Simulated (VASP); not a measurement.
Wanted: the native input for a VASP 6.6.1 run.

```
Task                   : single point
Functional             : PBE
Potentials or basis    : VASP PAW PBE potentials, release 64 (As_d)
Cutoff                 : 400 eV
k mesh                 : 6 × 8 × 1
Occupations            : fermi-dirac, width 0.02 eV
Spin                   : no spin polarisation
Dipole correction      : yes
Further INCAR settings : ALGO = Normal; EDIFF = 1e-06; NBANDS = 38; NELMDL = -8
```

The structure of As lies in POSCAR:

```
As
1.0
    4.7592707955      0.0000000000      0.0000000000
    0.0000000000      3.5975600743      0.0000000000
    0.0000000000      0.0000000000     28.2703730404
As
4
Direct
    0.0739131943      0.0000000000      0.3778726487
    0.4260868057      0.5000000000      0.3778726487
    0.5739131943      0.5000000000      0.2942090381
    0.9260868057      0.0000000000      0.2942090381
```

This cell differs from its parent crystal: strain -1.0%.

The input as run:

INCAR

```
PREC = Accurate
ENCUT = 400
EDIFF = 1E-6
ISMEAR = -1
SIGMA = 0.02
LREAL = F
LASPH = T
NELM = 120
ALGO = Normal
ISIF = 2
LWAVE = F
LCHARG = F
LDIPOL = T
IDIPOL = 3
DIPOL = 0.5 0.5 0.336
GGA = PE
NBANDS = 38
GGA_COMPAT = F
NELMDL = -8
```

KPOINTS

```
Automatic mesh
0
Gamma
  6 8 1
```

Potentials or basis: VASP PAW PBE potentials, release 64 (As_d).

Run with:

```sh
$ cat potpaw_PBE.64/As_d/POTCAR > POTCAR
$ mpirun -np 1 vasp_std > vasp.out
```

Results of the run:

```
Largest force          : 0.365 eV/Å
Band gap on the k mesh : 0.81 eV
```

Caveat: the cell differs from its parent crystal (strain -1.0%).

It took 7.1 min on 1 thread of Intel(R) Xeon(R) Platinum 8259CL CPU @ 2.50GHz (Skylake/Cascade Lake) (shared host), peak memory 0.46 GiB.
